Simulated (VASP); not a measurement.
# CsGe3Cl (Pm-3m) in VASP: further runs

The runs below take CsGe3Cl through single point, with PBE.

Everything below comes from runs of VASP 6.6.1. Logs are shortened: lines on timing, memory, paths and dates and some standing lists are left out, and cuts for length are marked.

## Step 1: The cell of the first run

It takes space group Pm-3m (No. 221, cubic). Conventional cell: a = 5.070 Å, b = 5.070 Å, c = 5.070 Å, α = 90.00°, β = 90.00°, γ = 90.00°. Cs (site symmetry m-3m) has 12 Ge at 3.58 Å and 8 Cl at 4.39 Å within 4.7 Å. Ge (site symmetry 4/mmm) has 2 Cl at 2.53 Å within 3.3 Å. Cl (site symmetry m-3m) has 6 Ge at 2.53 Å within 3.3 Å.

The cell was generated, and may not be a known phase.

## Step 2: Single point, PBE

INCAR reads:

```
SYSTEM = CsGe3Cl
PREC = Accurate ; ENCUT = 520
EDIFF = 1E-6 ; ISMEAR = 0
SIGMA = 0.1 ; LREAL = .FALSE.
LASPH = .TRUE. ; NELM = 100
ALGO = Normal ; ISIF = 2
LWAVE = .FALSE. ; LCHARG = .TRUE.
GGA = PE ; LELF = .TRUE.
LVHAR = .TRUE. ; NBANDS = 37
```

KPOINTS reads:

```
Automatic mesh
0
G
  4 4 4
  0 0 0
```

POSCAR reads:

```
CsGe3Cl
1.0
    5.0697945000      0.0000000000      0.0000000000
    0.0000000000      5.0697945000      0.0000000000
    0.0000000000      0.0000000000      5.0697945000
Cs Ge Cl
1 3 1
Direct
    0.0000000000      0.0000000000      0.0000000000
    0.0000000000      0.5000000000      0.5000000000
    0.5000000000      0.0000000000      0.5000000000
    0.5000000000      0.5000000000      0.0000000000
    0.5000000000      0.5000000000      0.5000000000
```

Potentials or basis: VASP PAW PBE potentials, release 64 (Cs_sv, Ge_d, Cl).

On the command line:

```console
$ cat potpaw_PBE.64/Cs_sv/POTCAR potpaw_PBE.64/Ge_d/POTCAR potpaw_PBE.64/Cl/POTCAR > POTCAR
$ mpirun -np 1 vasp_std > vasp.out
```

OUTCAR:

```text
SYSTEM = CsGe3Cl
   PREC = Accurate
   ENCUT = 520
   EDIFF = 1E-6
   ISMEAR = 0
   LREAL = .FALSE.
   LASPH = .TRUE.
   NELM = 100
   ISIF = 2
   GGA = PE

 ion  position               nearest neighbor table
   1  0.000  0.000  0.000-
   2  0.000  0.500  0.500-   5 2.53   5 2.53
   3  0.500  0.000  0.500-   5 2.53   5 2.53
   4  0.500  0.500  0.000-   5 2.53   5 2.53
   5  0.500  0.500  0.500-   2 2.53   3 2.53   4 2.53   4 2.53   3 2.53   2 2.53

  LATTYP: Found a simple cubic cell.
 ALAT       =     5.0697945000

  Lattice vectors:

 A1 = (   5.0697945000,   0.0000000000,   0.0000000000)
 A2 = (   0.0000000000,   5.0697945000,   0.0000000000)
 A3 = (   0.0000000000,   0.0000000000,   5.0697945000)

Analysis of symmetry for initial positions (statically):
=====================================================================
 Subroutine PRICEL returns:
 Original cell was already a primitive cell.

 Routine SETGRP: Setting up the symmetry group for a
 simple cubic supercell.

 Subroutine GETGRP returns: Found 48 space group operations
 (whereof 48 operations were pure point group operations)
 out of a pool of 48 trial point group operations.

The static configuration has the point symmetry O_h .

Analysis of symmetry for dynamics (positions and initial velocities):
=====================================================================
 Subroutine PRICEL returns:
 Original cell was already a primitive cell.

 Routine SETGRP: Setting up the symmetry group for a
 simple cubic supercell.

 Subroutine GETGRP returns: Found 48 space group operations
 (whereof 48 operations were pure point group operations)
 out of a pool of 48 trial point group operations.

The dynamic configuration has the point symmetry O_h .

 Subroutine INISYM returns: Found 48 space group operations
 (whereof 48 operations are pure point group operations),
 and found     1 'primitive' translations

----------------------------------------------------------------------------------------

                                     Primitive cell

  volume of cell :     130.3080

  direct lattice vectors                    reciprocal lattice vectors
     5.069794500  0.000000000  0.000000000     0.197246654  0.000000000  0.000000000
     0.000000000  5.069794500  0.000000000     0.000000000  0.197246654  0.000000000
     0.000000000  0.000000000  5.069794500     0.000000000  0.000000000  0.197246654

  length of vectors
     5.069794500  5.069794500  5.069794500     0.197246654  0.197246654  0.197246654

  position of ions in fractional coordinates (direct lattice)
     0.000000000  0.000000000  0.000000000
     0.000000000  0.500000000  0.500000000
     0.500000000  0.000000000  0.500000000
     0.500000000  0.500000000  0.000000000
     0.500000000  0.500000000  0.500000000

  ion indices of the primitive-cell ions
   primitive index   ion index
                 1           1
                 2           2
                 3           3
                 4           4
                 5           5

----------------------------------------------------------------------------------------

 KPOINTS: Automatic mesh

Automatic generation of k-mesh.
 Grid dimensions read from file:
 generate k-points for:    4    4    4

 Generating k-lattice:

  Cartesian coordinates                     Fractional coordinates (reciprocal lattice)
     0.049311663  0.000000000  0.000000000     0.250000000  0.000000000  0.000000000
     0.000000000  0.049311663  0.000000000     0.000000000  0.250000000  0.000000000
     0.000000000  0.000000000  0.049311663     0.000000000  0.000000000  0.250000000

  Length of vectors
     0.049311663  0.049311663  0.049311663

  Shift w.r.t. Gamma in fractional coordinates (k-lattice)
     0.000000000  0.000000000  0.000000000

 Subroutine IBZKPT returns following result:
 ===========================================

 Found     10 irreducible k-points:

 Following reciprocal coordinates:
            Coordinates               Weight
  0.000000  0.000000  0.000000      1.000000
  0.250000  0.000000  0.000000      6.000000
  0.500000  0.000000  0.000000      3.000000
  0.250000  0.250000  0.000000     12.000000
  0.500000  0.250000  0.000000     12.000000
  0.500000  0.500000  0.000000      3.000000
  0.250000  0.250000  0.250000      8.000000
  0.500000  0.250000  0.250000     12.000000
  0.500000  0.500000  0.250000      6.000000
  0.500000  0.500000  0.500000      1.000000
   k-points           NKPTS =     10   k-points in BZ     NKDIM =     10   number of bands    NBANDS=     37
   number of dos      NEDOS =    301   number of ions     NIONS =      5
   total plane-waves  NPLWV =  64000
   dimension x,y,z NGX =    40 NGY =   40 NGZ =   40
   dimension x,y,z NGXF=    80 NGYF=   80 NGZF=   80
   ions per type =               1   3   1
   NGX,Y,Z   is equivalent  to a cutoff of  13.12, 13.12, 13.12 a.u.
   NGXF,Y,Z  is equivalent  to a cutoff of  26.23, 26.23, 26.23 a.u.
 SYSTEM =  CsGe3Cl
   PREC   = accura    normal or accurate (medium, high low for compatibility)
   ISTART =      0    job   : 0-new  1-cont  2-samecut
   ICHARG =      2    charge: 1-file 2-atom 10-const
   ISPIN  =      1    spin polarized calculation?
   LNONCOLLINEAR =      F non collinear calculations
   LSORBIT =      F    spin-orbit coupling
   LASPH  =      T    aspherical Exc in radial PAW
   ENCUT  =  520.0 eV  38.22 Ry    6.18 a.u.   9.43  9.43  9.43*2*pi/ulx,y,z
   NELM   =    100;   NELMIN=  2; NELMDL= -5     # of ELM steps
   EDIFF  = 0.1E-05   stopping-criterion for ELM
   LREAL  =      F    real-space projection
   EDIFFG = 0.1E-04   stopping-criterion for IOM
   NSW    =      0    number of steps for IOM
   IBRION =     -1    ionic relax: 0-MD 1-quasi-New 2-CG
   NFREE  =      0    steps in history (QN), initial steepest desc. (CG)
   ISIF   =      2    stress and relaxation
   ISYM   =      2    0-nonsym 1-usesym 2-fastsym
   POTIM  = 0.5000    time-step for ionic-motion
   TEBEG  =    0.0;   TEEND  =   0.0 temperature during run
   PSTRESS=    0.0 pullay stress
   NELECT =      58.0000    total number of electrons
   NUPDOWN=      -1.0000    fix difference up-down
   EMIN   =  10.00;   EMAX   =-10.00  energy-range for DOS
   EFERMI =   0.00;   METHOD = LEGACY
   ISMEAR =     0;   SIGMA  =   0.10  broadening in eV -4-tet -1-fermi 0-gaus
   EFERMI_NEDOS =   21; number of points for ismear=-14 and -15
   IALGO  =     38    algorithm
   IMIX   =      4    mixing-type and parameters
     AMIX     =   0.40;   BMIX     =  1.00
     AMIX_MAG =   1.60;   BMIX_MAG =  1.00
  volume/ion in A,a.u.               =      26.06       175.87
  Fermi-wavevector in a.u.,A,eV,Ry     =   1.249953  2.362069 21.257517  1.562383
  Thomas-Fermi vector in A             =   2.383970
   LORBIT       =      0    0 simple, 1 ext, 2 COOP (PROOUT), +10 PAW based schemes
   GGA     = PE    functional components
   LHFCALC =     F    Hartree Fock is set to
   AEXX    =    0.0000 exact exchange contribution
   IVDW    =     0    specifies the selected vdW correction
   LEPSILON=     F    determine dielectric tensor
   LRPA    =     F    only Hartree local field effects (RPA)
 non-spin polarized calculation
 Gauss-broadening in eV      SIGMA  =   0.10
  energy-cutoff  :      520.00
  volume of cell :      130.31
 maximum number of plane-waves:      3544
 NGX is ok and might be reduce to    40

 number of electron      57.9999979 magnetization

 Free energy of the ion-electron system (eV)
  ---------------------------------------------------
  ext. energy  EPLUGINS =         0.00000000
  ---------------------------------------------------
  free energy    TOTEN  =       -12.79744652 eV

  energy without entropy =      -12.76083273  energy(sigma->0) =      -12.77913963

 E-fermi :   4.3436     XC(G=0):  -9.7013

 val. band max:        4.3407791499   @ k =   0.5000   0.2500   0.0000
 cond. band min:       4.4024344826   @ k =   0.5000   0.0000   0.0000
 fundamental gap:      0.0616553327
 Fermi energy:         4.3436034081

 k-point     1 :       0.0000    0.0000    0.0000
  band No.  band energies     occupation
      1     -20.8079      2.00000
      2     -20.7520      2.00000
      3     -20.7520      2.00000
      4     -20.7033      2.00000
      5     -20.7033      2.00000
      6     -20.7033      2.00000
[... 29 lines left out ...]
     36       7.8380      0.00000
     37       7.8380      0.00000

 k-point     2 :       0.2500    0.0000    0.0000
  band No.  band energies     occupation
      1     -20.7997      2.00000
      2     -20.7559      2.00000
      3     -20.7520      2.00000
      4     -20.7033      2.00000
      5     -20.6997      2.00000
      6     -20.6997      2.00000
[... 29 lines left out ...]
     36       9.1978      0.00000
     37       9.1993      0.00000

 k-point     3 :       0.5000    0.0000    0.0000
  band No.  band energies     occupation
      1     -20.7892      2.00000
      2     -20.7622      2.00000
      3     -20.7519      2.00000
      4     -20.7033      2.00000
      5     -20.6910      2.00000
      6     -20.6910      2.00000
[... 29 lines left out ...]
     36       9.6286      0.00000
     37       9.6286      0.00000

 k-point     4 :       0.2500    0.2500    0.0000
  band No.  band energies     occupation
      1     -20.7920      2.00000
      2     -20.7571      2.00000
      3     -20.7544      2.00000
      4     -20.7005      2.00000
      5     -20.6989      2.00000
      6     -20.6971      2.00000
[... 29 lines left out ...]
     36       8.8026      0.00000
     37       9.6724      0.00000

 k-point     5 :       0.5000    0.2500    0.0000
  band No.  band energies     occupation
      1     -20.7818      2.00000
      2     -20.7623      2.00000
      3     -20.7552      2.00000
      4     -20.7000      2.00000
      5     -20.6910      2.00000
      6     -20.6909      2.00000
[... 29 lines left out ...]
     36      10.0877      0.00000
     37      10.3521      0.00000

 k-point     6 :       0.5000    0.5000    0.0000
  band No.  band energies     occupation
      1     -20.7705      2.00000
      2     -20.7625      2.00000
      3     -20.7625      2.00000
      4     -20.6942      2.00000
      5     -20.6908      2.00000
      6     -20.6908      2.00000
[... 29 lines left out ...]
     36       9.6725      0.00000
     37      11.2321      0.00000

 k-point     7 :       0.2500    0.2500    0.2500
  band No.  band energies     occupation
      1     -20.7852      2.00000
      2     -20.7572      2.00000
      3     -20.7572      2.00000
      4     -20.6986      2.00000
      5     -20.6965      2.00000
      6     -20.6965      2.00000
[... 29 lines left out ...]
     36       8.9746      0.00000
     37       8.9746      0.00000

 k-point     8 :       0.5000    0.2500    0.2500
  band No.  band energies     occupation
      1     -20.7759      2.00000
      2     -20.7626      2.00000
      3     -20.7574      2.00000
      4     -20.6977      2.00000
      5     -20.6920      2.00000
      6     -20.6914      2.00000
[... 29 lines left out ...]
     36      10.0868      0.00000
     37      10.3118      0.00000

 k-point     9 :       0.5000    0.5000    0.2500
  band No.  band energies     occupation
      1     -20.7667      2.00000
      2     -20.7628      2.00000
      3     -20.7628      2.00000
      4     -20.6937      2.00000
      5     -20.6925      2.00000
      6     -20.6925      2.00000
[... 29 lines left out ...]
     36       9.7610      0.00000
     37      10.6267      0.00000

 k-point    10 :       0.5000    0.5000    0.5000
  band No.  band energies     occupation
      1     -20.7630      2.00000
      2     -20.7630      2.00000
      3     -20.7630      2.00000
      4     -20.6932      2.00000
      5     -20.6932      2.00000
      6     -20.6932      2.00000
[... 29 lines left out ...]
     36       8.9262      0.00000
     37      10.0316      0.00000

------------------------ aborting loop because EDIFF is reached ----------------------------------------

  FORCE on cell =-STRESS in cart. coord.  units (eV):
  Direction    XX          YY          ZZ          XY          YZ          ZX
  --------------------------------------------------------------------------------------
  -------------------------------------------------------------------------------------
  Total        4.6237246      4.6237246      4.6237246      0.0000000      0.0000000     -0.0000000
  in kB       56.8501320     56.8501320     56.8501320      0.0000000      0.0000000     -0.0000000
  external PRESSURE =      56.8501320 kB  Pullay stress =       0.0000000 kB

 VOLUME and BASIS-vectors are now :
 -----------------------------------------------------------------------------
  energy-cutoff  :      520.00
  volume of cell :      130.31
      direct lattice vectors                 reciprocal lattice vectors
     5.069794500  0.000000000  0.000000000     0.197246654  0.000000000  0.000000000
     0.000000000  5.069794500  0.000000000     0.000000000  0.197246654  0.000000000
     0.000000000  0.000000000  5.069794500     0.000000000  0.000000000  0.197246654

 POSITION                                       TOTAL-FORCE (eV/Angst)
 -----------------------------------------------------------------------------------
      0.00000      0.00000      0.00000         0.000000      0.000000      0.000000
      0.00000      2.53490      2.53490         0.000000      0.000000      0.000000
      2.53490      0.00000      2.53490         0.000000      0.000000      0.000000
      2.53490      2.53490      0.00000         0.000000      0.000000      0.000000
      2.53490      2.53490      2.53490         0.000000      0.000000      0.000000
 -----------------------------------------------------------------------------------
    total drift:                               -0.000000     -0.000000     -0.000000

  FREE ENERGIE OF THE ION-ELECTRON SYSTEM (eV)
  ---------------------------------------------------
  free  energy   TOTEN  =       -12.7974465242 eV

  energy  without entropy=      -12.7608327259  energy(sigma->0) =      -12.77913963
```

Run time: 57 s. Hardware: 1 thread of AMD EPYC 7R43 (Zen 3), shared host; peak memory 0.22 GiB.

Results:

```
Free energy            : -12.7974 eV
Pressure               : 5.7 GPa
Band gap on the k mesh : zero (bands 29 and 30 overlap by 0.86 eV)
```

Caveat: the cell stands under pressure; spin-orbit coupling is left out, which moves the levels of the heavy elements.

## Step 3: Single point, PBE

This run uses another cell than the first one, of 30.48 Å³/atom.

INCAR reads:

```
SYSTEM = CsGe3Cl
  PREC = Accurate
  ENCUT = 520
  EDIFF = 1E-7
  ISMEAR = 0
  SIGMA = 0.1
  LREAL = .False.
  LASPH = .True.
  NELM = 60
  ALGO = Normal
  ISIF = 2
  LWAVE = .False.
  LCHARG = .True.
  GGA = PE
  LELF = .True.
  LVHAR = .True.
  NBANDS = 37
```

KPOINTS reads:

```
regular mesh
0
Gamma
  4 4 4
  0 0 0
```

POSCAR: that of step 2 with these lines changed.

```diff
@@ -2,5 +2,5 @@
 1.0
-    5.0697945000      0.0000000000      0.0000000000
-    0.0000000000      5.0697945000      0.0000000000
-    0.0000000000      0.0000000000      5.0697945000
+    5.3417043166      0.0000000000      0.0000000000
+    0.0000000000      5.3417043166      0.0000000000
+    0.0000000000      0.0000000000      5.3417043166
 Cs Ge Cl
```

Potentials or basis: VASP PAW PBE potentials, release 64 (Cs_sv, Ge_d, Cl).

On the command line:

```console
$ cat potpaw_PBE.64/Cs_sv/POTCAR potpaw_PBE.64/Ge_d/POTCAR potpaw_PBE.64/Cl/POTCAR > POTCAR
$ mpirun -np 1 vasp_std > vasp.out
```

Wall time 70 s (1 thread of AMD EPYC 7R43 (Zen 3), shared host); peak memory 0.22 GiB.

It converged, with:

```
Free energy            : -13.1747 eV
Pressure               : 0.4 GPa
Band gap on the k mesh : zero (bands 29 and 30 overlap by 0.73 eV)
```

Levels at points of the mesh, in eV from the Fermi level:
| k point | band 25 | band 26 | band 27 | band 28 | band 29 | band 30 | band 31 | band 32 | band 33 | band 34 |
| --- | --- | --- | --- | --- | --- | --- | --- | --- | --- | --- |
| (0.00, 0.00, 0.00) | -6.84 | -6.84 | 0.48 | 0.48 | 0.48 | 0.85 | 0.85 | 0.85 | 3.36 | 3.36 |
| (0.50, 0.00, 0.00) | -6.86 | -3.68 | -0.40 | -0.36 | -0.04 | -0.04 | 0.09 | 0.09 | 0.54 | 4.26 |
| (0.50, 0.50, 0.00) | -3.58 | -3.58 | -2.34 | -0.55 | -0.55 | 0.10 | 0.37 | 0.37 | 0.97 | 2.39 |
| (0.50, 0.50, 0.50) | -3.63 | -3.63 | -1.45 | -1.45 | -1.45 | -0.25 | 1.03 | 1.03 | 2.61 | 2.61 |

Caveat: spin-orbit coupling is left out, which moves the levels of the heavy elements.

The gap in the log of VASP goes by the Fermi energy; the results here count the filled bands.